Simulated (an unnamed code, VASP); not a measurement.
Given: the input of a run of the unnamed code on MgGe2.

input.yaml

```yaml
crystal:
  lattice:
    - [5.521485, -1.849846, 0.0]
    - [5.521485, 1.849846, 0.0]
    - [-3.217625, 0.0, 6.007774]
  atoms:
    - { symbol: Ge, position: [0.529234, 0.529234, 0.293621] }
    - { symbol: Ge, position: [0.470766, 0.470766, 0.706379] }
    - { symbol: Ge, position: [0.88039, 0.88039, 0.98544] }
    - { symbol: Ge, position: [0.11961, 0.11961, 0.01456] }
    - { symbol: Mg, position: [0.815286, 0.815286, 0.349253] }
    - { symbol: Mg, position: [0.184714, 0.184714, 0.650747] }
hamiltonian:
  xc: pbe
  pseudopotentials: { kind: paw }
kpoints:
  mp_grid: { grid: [8, 8, 5] }
scf:
  occupations: { method: fermi_dirac, width: 0.05 }
output:
  forces: true
  stress: true
  eigenvalues: true
```

Potentials or basis: unnamed-code PAW.

The run is started by

```bash
$ dft run input.yaml --threads 2 --pin off --max-ram 5120MiB --backend cpu --events-out ev --progress --plain --runs-dir out
```

Problem. Translate it to VASP 6.6.1. Potentials there: VASP PAW PBE potentials, release 64 (Ge_d, Mg).

Solution. As run (the cutoff follows the program's own potentials):

The input INCAR:

```
PREC = Accurate
ENCUT = 520
EDIFF = 1E-6
ISMEAR = -1
SIGMA = 0.05
LREAL = F
LASPH = T
NELM = 80
ALGO = Normal
ISIF = 2
LWAVE = F
LCHARG = F
GGA = PE
NBANDS = 39
```

The input KPOINTS:

```
Automatic mesh
0
Gamma
  8 8 5
```

File POSCAR:

```
MgGe2
1.0
    5.5214850000     -1.8498460000      0.0000000000
    5.5214850000      1.8498460000      0.0000000000
   -3.2176250000      0.0000000000      6.0077740000
Ge Mg
4 2
Direct
    0.5292340000      0.5292340000      0.2936210000
    0.4707660000      0.4707660000      0.7063790000
    0.8803900000      0.8803900000      0.9854400000
    0.1196100000      0.1196100000      0.0145600000
    0.8152860000      0.8152860000      0.3492530000
    0.1847140000      0.1847140000      0.6507470000
```

Potentials or basis: VASP PAW PBE potentials, release 64 (Ge_d, Mg).

Launch:

```bash
$ cat potpaw_PBE.64/Ge_d/POTCAR potpaw_PBE.64/Mg/POTCAR > POTCAR
$ mpirun -np 1 vasp_std > vasp.out
```

Both were run:

|  | VASP | unnamed code | unnamed code less VASP |
| --- | --- | --- | --- |
| gap on the k mesh at the Fermi level (eV) | none | none | - |
| pressure (GPa) | -0.5 | -0.4 | +0.12 |
| traceless stress, the component that is largest in VASP (GPa) | 0.61 | 0.60 | -0.004 |
| rms of the force components (eV/Å) | 0.043 | 0.042 | -0.0008 |

Atom by atom the forces differ by 0.006 eV/Å (rms over components). A gap of «none» marks a metal or a gap that the smearing closes. VASP's potentials hold 60 valence electrons a cell and the unnamed code's 76, so a difference there can come from the potentials and not from the codes.

How long it took:

- unnamed code: 26 s of wall time on 2 threads of an Intel Xeon at 2.5 GHz (Skylake/Cascade Lake), started by `dft run input.yaml --threads 2 --pin off --max-ram 5120MiB --backend cpu --events-out ev --progress --plain --runs-dir out`.

Each time is that of a single run on a shared host, so it is rough. A time includes anything else that the run computed. The unnamed code was a development build.
